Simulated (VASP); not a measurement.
# BiTe (Fm-3m) in VASP: notebook

BiTe is run at these levels: PBE; tasks: relaxation of the atoms.

Program: VASP 6.6.1. These are calculated values, not measurements. Logs are shortened: lines on timing, memory, paths and dates and some standing lists are left out, and cuts for length are marked.

## (1) The cell of the first run

It takes space group Fm-3m (No. 225, cubic). The conventional cell has a = 6.338 Å, b = 6.338 Å, c = 6.338 Å, α = 90.00°, β = 90.00°, γ = 90.00°. Bi (site symmetry m-3m) has 6 Te at 3.17 Å within 4.2 Å. Within 4.2 Å of Te (site symmetry m-3m) lie 6 Bi at 3.17 Å.

## (2) Relaxation of the atoms, PBE (31.82 Å³/atom)

File INCAR:

```
SYSTEM = BiTe
ALGO     = Normal         ! electronic algorithm
EDIFF    = 1E-6           ! SCF threshold, eV
EDIFFG   = -0.02          ! ionic threshold
ENCUT    = 520            ! plane-wave cutoff, eV
GGA      = PE             ! functional
IBRION   = 2              ! ionic algorithm
ISIF     = 2              ! what is computed and relaxed
ISMEAR   = -1             ! smearing method
LASPH    = .True.         ! aspherical terms in the spheres
LCHARG   = .False.        ! write CHGCAR
LREAL    = .False.        ! projectors in reciprocal space
LWAVE    = .False.        ! write WAVECAR
NELM     = 100            ! most SCF steps
NSW      = 80             ! ionic steps
PREC     = Accurate       ! precision mode
SIGMA    = 0.05           ! smearing width, eV
```

File KPOINTS:

```
k-points
0
Gamma
  13 13 13
  0 0 0
```

File POSCAR:

```
BiTe
1.0
    0.0000000000      3.1689610617      3.1689610617
    3.1689610617      0.0000000000      3.1689610617
    3.1689610617      3.1689610617      0.0000000000
Bi Te
1 1
Direct
    0.0000000000      0.0000000000      0.0000000000
    0.5000000000      0.5000000000      0.5000000000
```

Potentials or basis: VASP PAW PBE potentials, release 64 (Bi_d, Te).

On the command line:

```console
cat potpaw_PBE.64/Bi_d/POTCAR potpaw_PBE.64/Te/POTCAR > POTCAR
mpirun -np 1 vasp_std > vasp.out
```

OUTCAR:

```text
SYSTEM = BiTe
   EDIFF = 1E-6
   EDIFFG = -0.02
   ENCUT = 520
   GGA = PE
   IBRION = 2
   ISIF = 2
   ISMEAR = -1
   LASPH = .True.
   LREAL = .False.
   NELM = 100
   NSW = 80
   PREC = Accurate

 ion  position               nearest neighbor table
   1  0.000  0.000  0.000-   2 3.17   2 3.17   2 3.17   2 3.17   2 3.17   2 3.17
   2  0.500  0.500  0.500-   1 3.17   1 3.17   1 3.17   1 3.17   1 3.17   1 3.17

  LATTYP: Found a face centered cubic cell.
 ALAT       =     6.3379221234

  Lattice vectors:

 A1 = (   0.0000000000,   3.1689610617,   3.1689610617)
 A2 = (   3.1689610617,   0.0000000000,   3.1689610617)
 A3 = (   3.1689610617,   3.1689610617,   0.0000000000)

Analysis of symmetry for initial positions (statically):
=====================================================================
 Subroutine PRICEL returns:
 Original cell was already a primitive cell.

 Routine SETGRP: Setting up the symmetry group for a
 face centered cubic supercell.

 Subroutine GETGRP returns: Found 48 space group operations
 (whereof 48 operations were pure point group operations)
 out of a pool of 48 trial point group operations.

The static configuration has the point symmetry O_h .

Analysis of symmetry for dynamics (positions and initial velocities):
=====================================================================
 Subroutine PRICEL returns:
 Original cell was already a primitive cell.

 Routine SETGRP: Setting up the symmetry group for a
 face centered cubic supercell.

 Subroutine GETGRP returns: Found 48 space group operations
 (whereof 48 operations were pure point group operations)
 out of a pool of 48 trial point group operations.

The dynamic configuration has the point symmetry O_h .

 Subroutine INISYM returns: Found 48 space group operations
 (whereof 48 operations are pure point group operations),
 and found     1 'primitive' translations

----------------------------------------------------------------------------------------

                                     Primitive cell

  volume of cell :      63.6474

  direct lattice vectors                    reciprocal lattice vectors
     0.000000000  3.168961062  3.168961062    -0.157780418  0.157780418  0.157780418
     3.168961062  0.000000000  3.168961062     0.157780418 -0.157780418  0.157780418
     3.168961062  3.168961062  0.000000000     0.157780418  0.157780418 -0.157780418

  length of vectors
     4.481587712  4.481587712  4.481587712     0.273283700  0.273283700  0.273283700

  position of ions in fractional coordinates (direct lattice)
     0.000000000  0.000000000  0.000000000
     0.500000000  0.500000000  0.500000000

  ion indices of the primitive-cell ions
   primitive index   ion index
                 1           1
                 2           2

----------------------------------------------------------------------------------------

 KPOINTS: k-points

Automatic generation of k-mesh.
 Grid dimensions read from file:
 generate k-points for:   13   13   13

 Generating k-lattice:

  Cartesian coordinates                     Fractional coordinates (reciprocal lattice)
    -0.012136955  0.012136955  0.012136955     0.076923077  0.000000000  0.000000000
     0.012136955 -0.012136955  0.012136955     0.000000000  0.076923077  0.000000000
     0.012136955  0.012136955 -0.012136955     0.000000000  0.000000000  0.076923077

  Length of vectors
     0.021021823  0.021021823  0.021021823

  Shift w.r.t. Gamma in fractional coordinates (k-lattice)
     0.000000000  0.000000000  0.000000000

 Subroutine IBZKPT returns following result:
 ===========================================

 Found     84 irreducible k-points:

 Following reciprocal coordinates:
            Coordinates               Weight
  0.000000  0.000000  0.000000      1.000000
  0.076923  0.000000  0.000000      8.000000
  0.153846  0.000000  0.000000      8.000000
  0.230769  0.000000  0.000000      8.000000
  0.307692  0.000000  0.000000      8.000000
  0.384615  0.000000  0.000000      8.000000
[... 16 lines left out ...]
  0.384615  0.153846  0.000000     24.000000
  0.461538  0.153846  0.000000     24.000000
 [... further k-points ...]
   k-points           NKPTS =     84   k-points in BZ     NKDIM =     84   number of bands    NBANDS=     14
   number of dos      NEDOS =    301   number of ions     NIONS =      2
   total plane-waves  NPLWV =  46656
   dimension x,y,z NGX =    36 NGY =   36 NGZ =   36
   dimension x,y,z NGXF=    72 NGYF=   72 NGZF=   72
   ions per type =               1   1
   NGX,Y,Z   is equivalent  to a cutoff of  13.35, 13.35, 13.35 a.u.
   NGXF,Y,Z  is equivalent  to a cutoff of  26.71, 26.71, 26.71 a.u.
 SYSTEM =  BiTe
   PREC   = accura    normal or accurate (medium, high low for compatibility)
   ISTART =      0    job   : 0-new  1-cont  2-samecut
   ICHARG =      2    charge: 1-file 2-atom 10-const
   ISPIN  =      1    spin polarized calculation?
   LNONCOLLINEAR =      F non collinear calculations
   LSORBIT =      F    spin-orbit coupling
   LASPH  =      T    aspherical Exc in radial PAW
   ENCUT  =  520.0 eV  38.22 Ry    6.18 a.u.   8.33  8.33  8.33*2*pi/ulx,y,z
   NELM   =    100;   NELMIN=  2; NELMDL= -5     # of ELM steps
   EDIFF  = 0.1E-05   stopping-criterion for ELM
   LREAL  =      F    real-space projection
   EDIFFG = -.2E-01   stopping-criterion for IOM
   NSW    =     80    number of steps for IOM
   IBRION =      2    ionic relax: 0-MD 1-quasi-New 2-CG
   NFREE  =      1    steps in history (QN), initial steepest desc. (CG)
   ISIF   =      2    stress and relaxation
   ISYM   =      2    0-nonsym 1-usesym 2-fastsym
   POTIM  = 0.5000    time-step for ionic-motion
   TEBEG  =    0.0;   TEEND  =   0.0 temperature during run
   PSTRESS=    0.0 pullay stress
   NELECT =      21.0000    total number of electrons
   NUPDOWN=      -1.0000    fix difference up-down
   EMIN   =  10.00;   EMAX   =-10.00  energy-range for DOS
   EFERMI =   0.00;   METHOD = LEGACY
   ISMEAR =    -1;   SIGMA  =   0.05  broadening in eV -4-tet -1-fermi 0-gaus
   EFERMI_NEDOS =   21; number of points for ismear=-14 and -15
   IALGO  =     38    algorithm
   IMIX   =      4    mixing-type and parameters
     AMIX     =   0.40;   BMIX     =  1.00
     AMIX_MAG =   1.60;   BMIX_MAG =  1.00
  volume/ion in A,a.u.               =      31.82       214.76
  Fermi-wavevector in a.u.,A,eV,Ry     =   1.131239  2.137732 17.411398  1.279702
  Thomas-Fermi vector in A             =   2.267937
   LORBIT       =      0    0 simple, 1 ext, 2 COOP (PROOUT), +10 PAW based schemes
   GGA     = PE    functional components
   LHFCALC =     F    Hartree Fock is set to
   AEXX    =    0.0000 exact exchange contribution
   IVDW    =     0    specifies the selected vdW correction
   LEPSILON=     F    determine dielectric tensor
   LRPA    =     F    only Hartree local field effects (RPA)
 conjugate gradient relaxation of ions
 non-spin polarized calculation
  energy-cutoff  :      520.00
  volume of cell :       63.65
 maximum number of plane-waves:      1735
 NGX is ok and might be reduce to    36

 number of electron      21.0000001 magnetization

 Free energy of the ion-electron system (eV)
  ---------------------------------------------------
  ext. energy  EPLUGINS =         0.00000000
  ---------------------------------------------------
  free energy    TOTEN  =        -7.11557409 eV

  energy without entropy =       -7.10313176  energy(sigma->0) =       -7.10935293

 E-fermi :   7.4187     XC(G=0):  -9.7145

 val. band max:        7.4004586305   @ k =  -0.3846   0.1538   0.0000
 cond. band min:       7.4406379754   @ k =  -0.1538   0.1538   0.0000
 fundamental gap:      0.0401793450
 Fermi energy:         7.4187028361

 k-point     1 :       0.0000    0.0000    0.0000
  band No.  band energies     occupation
      1     -15.7578      2.00000
      2     -15.7578      2.00000
      3     -15.7507      2.00000
      4     -15.7507      2.00000
      5     -15.7507      2.00000
      6      -6.5473      2.00000
      7      -0.4627      2.00000
      8       4.7097      2.00000
      9       4.7097      2.00000
     10       4.7097      2.00000
     11       9.7108      0.00000
     12       9.7108      0.00000
     13       9.7108      0.00000
     14      11.9918      0.00000

 k-point     2 :       0.0769    0.0000    0.0000
  band No.  band energies     occupation
      1     -15.7581      2.00000
      2     -15.7581      2.00000
      3     -15.7506      2.00000
      4     -15.7504      2.00000
      5     -15.7504      2.00000
      6      -6.4900      2.00000
      7      -0.6289      2.00000
      8       4.7274      2.00000
      9       4.7274      2.00000
     10       4.7876      2.00000
     11       9.4243      0.00000
     12       9.4656      0.00000
     13       9.4656      0.00000
     14      11.8882      0.00000

 k-point     3 :       0.1538    0.0000    0.0000
  band No.  band energies     occupation
      1     -15.7590      2.00000
      2     -15.7590      2.00000
      3     -15.7503      2.00000
      4     -15.7491      2.00000
      5     -15.7491      2.00000
      6      -6.3187      2.00000
      7      -1.0783      2.00000
      8       4.7831      2.00000
      9       4.7831      2.00000
     10       4.9786      2.00000
     11       8.7974      0.00000
     12       8.8965      0.00000
     13       8.8965      0.00000
     14      11.8392      0.00000

 k-point     4 :       0.2308    0.0000    0.0000
  band No.  band energies     occupation
      1     -15.7603      2.00000
      2     -15.7603      2.00000
      3     -15.7498      2.00000
      4     -15.7471      2.00000
      5     -15.7471      2.00000
      6      -6.0360      2.00000
      7      -1.7089      2.00000
      8       4.8819      2.00000
      9       4.8819      2.00000
     10       5.2058      2.00000
     11       8.1117      0.00000
     12       8.2349      0.00000
     13       8.2349      0.00000
     14      12.0705      0.00000

 k-point     5 :       0.3077    0.0000    0.0000
  band No.  band energies     occupation
      1     -15.7619      2.00000
      2     -15.7619      2.00000
      3     -15.7492      2.00000
      4     -15.7449      2.00000
      5     -15.7449      2.00000
      6      -5.6466      2.00000
      7      -2.4266      2.00000
      8       5.0264      2.00000
      9       5.0264      2.00000
     10       5.4272      2.00000
     11       7.4876      0.40279
[... 276 lines left out ...]
 k-point    22 :       0.3077    0.1538    0.0000
  band No.  band energies     occupation
      1     -15.7652      2.00000
      2     -15.7574      2.00000
      3     -15.7513      2.00000
      4     -15.7451      2.00000
      5     -15.7440      2.00000
      6      -5.7356      2.00000
      7      -2.0374      2.00000
      8       4.0996      2.00000
      9       4.1743      2.00000
     10       5.0206      2.00000
     11       7.7160      0.00522
     12       9.3163      0.00000
     13       9.3748      0.00000
     14      11.0007      0.00000

 k-point    23 :       0.3846    0.1538    0.0000
  band No.  band energies     occupation
      1     -15.7664      2.00000
      2     -15.7589      2.00000
      3     -15.7502      2.00000
      4     -15.7439      2.00000
      5     -15.7422      2.00000
      6      -5.3297      2.00000
      7      -2.6649      2.00000
      8       4.1612      2.00000
      9       4.2450      2.00000
     10       4.4858      2.00000
     11       8.1312      0.00000
     12       8.8026      0.00000
     13       8.8239      0.00000
     14      11.4909      0.00000

 k-point    24 :       0.4615    0.1538    0.0000
  band No.  band energies     occupation
      1     -15.7668      2.00000
      2     -15.7605      2.00000
      3     -15.7488      2.00000
      4     -15.7433      2.00000
      5     -15.7411      2.00000
      6      -4.8412      2.00000
      7      -3.3218      2.00000
      8       3.9373      2.00000
      9       4.3305      2.00000
     10       4.5200      2.00000
     11       8.2034      0.00000
     12       8.2676      0.00000
     13       8.6433      0.00000
     14      12.2535      0.00000

 [... further k-points ...]

------------------------ aborting loop because EDIFF is reached ----------------------------------------

  FORCE on cell =-STRESS in cart. coord.  units (eV):
  Direction    XX          YY          ZZ          XY          YZ          ZX
  --------------------------------------------------------------------------------------
  -------------------------------------------------------------------------------------
  Total        1.7089815      1.7089815      1.7089815      0.0000000      0.0000000      0.0000000
  in kB       43.0196855     43.0196855     43.0196855      0.0000000      0.0000000      0.0000000
  external PRESSURE =      43.0196855 kB  Pullay stress =       0.0000000 kB

 VOLUME and BASIS-vectors are now :
 -----------------------------------------------------------------------------
  energy-cutoff  :      520.00
  volume of cell :       63.65
      direct lattice vectors                 reciprocal lattice vectors
     0.000000000  3.168961062  3.168961062    -0.157780418  0.157780418  0.157780418
     3.168961062  0.000000000  3.168961062     0.157780418 -0.157780418  0.157780418
     3.168961062  3.168961062  0.000000000     0.157780418  0.157780418 -0.157780418

 POSITION                                       TOTAL-FORCE (eV/Angst)
 -----------------------------------------------------------------------------------
      0.00000      0.00000      0.00000        -0.000000      0.000000     -0.000000
      3.16896      3.16896      3.16896         0.000000      0.000000      0.000000
 -----------------------------------------------------------------------------------
    total drift:                               -0.000000      0.000000      0.000000

  FREE ENERGIE OF THE ION-ELECTRON SYSTEM (eV)
  ---------------------------------------------------
  free  energy   TOTEN  =        -7.1155740948 eV

  energy  without entropy=       -7.1031317620  energy(sigma->0) =       -7.10935293

 reached required accuracy - stopping structural energy minimisation
```

Run time: 74 s. Hardware: 1 thread of AMD EPYC (Zen 3), shared host; peak memory 0.22 GiB.

What came out:

```
Free energy             : -7.1156 eV
Pressure after relaxing : 4.3 GPa
Band gap on the k mesh  : zero (an odd number of electrons rules out a gap without spin polarisation)
```

Final structure:
```
Bi Te
1.0
     0.00000    3.16896    3.16896
     3.16896    0.00000    3.16896
     3.16896    3.16896    0.00000
Bi Te
1 1
Cartesian
  0.0000 0.0000 0.0000
  3.1690 3.1690 3.1690
```

Caveat: the relaxation stopped at its first step, so nothing moved; spin-orbit coupling is left out, which moves the levels of the heavy elements; an odd number of electrons without spin polarisation forces a metal; a magnetic or distorted state may lie lower.

## (3) Relaxation of the atoms, PBE (32.50 Å³/atom)

This run uses another cell than the first one, of 32.50 Å³/atom.

File INCAR:

```
ALGO     = Normal         # electronic algorithm
EDIFF    = 1E-7           # SCF threshold, eV
EDIFFG   = -0.02          # ionic threshold
ENCUT    = 520            # plane-wave cutoff, eV
GGA      = PE             # functional
IBRION   = 2              # ionic algorithm
ISIF     = 2              # what is computed and relaxed
ISMEAR   = -1             # smearing method
LASPH    = True           # aspherical terms in the spheres
LCHARG   = False          # write CHGCAR
LREAL    = False          # projectors in reciprocal space
LWAVE    = False          # write WAVECAR
NELM     = 80             # most SCF steps
NSW      = 80             # ionic steps
PREC     = Accurate       # precision mode
SIGMA    = 0.05           # smearing width, eV
```

File KPOINTS:

```
k-points
0
Gamma
  13 13 13
```

File POSCAR:

```
BiTe
1.0
    0.0000000000      3.1912784242      3.1912784242
    3.1912784242      0.0000000000      3.1912784242
    3.1912784242      3.1912784242      0.0000000000
Bi Te
1 1
Direct
    0.0000000000      0.0000000000      0.0000000000
    0.5000000000      0.5000000000      0.5000000000
```

Potentials or basis: VASP PAW PBE potentials, release 64 (Bi_d, Te).

On the command line:

```console
cat potpaw_PBE.64/Bi_d/POTCAR potpaw_PBE.64/Te/POTCAR > POTCAR
mpirun -np 1 vasp_std > vasp.out
```

Run time: 1.7 min. Hardware: 1 thread of Intel Xeon 8481C, shared host; peak memory 0.26 GiB.

The run converged. Its results:

```yaml
Free_energy: -7.1467 eV
Pressure_after_relaxing: 3.0 GPa
Band_gap_on_the_k_mesh: zero (an odd number of electrons rules out a gap without spin polarisation)
```

Final structure:
```
CELL_PARAMETERS angstrom
0.00000 3.19128 3.19128
3.19128 0.00000 3.19128
3.19128 3.19128 0.00000
ATOMIC_POSITIONS crystal
Bi 0.00000 0.00000 0.00000
Te 0.50000 0.50000 0.50000
```

Levels at points of the mesh, in eV from the Fermi level:
| k point | band 6 | band 7 | band 8 | band 9 | band 10 | band 11 | band 12 | band 13 | band 14 |
| --- | --- | --- | --- | --- | --- | --- | --- | --- | --- |
| (0.00, 0.00, 0.00) | -13.81 | -7.97 | -2.65 | -2.65 | -2.65 | 2.25 | 2.25 | 2.25 | 4.61 |

Caveat: the relaxation stopped at its first step, so nothing moved; spin-orbit coupling is left out, which moves the levels of the heavy elements; an odd number of electrons without spin polarisation forces a metal; a magnetic or distorted state may lie lower.

The gap in the log of VASP goes by the Fermi energy; the results here count the filled bands.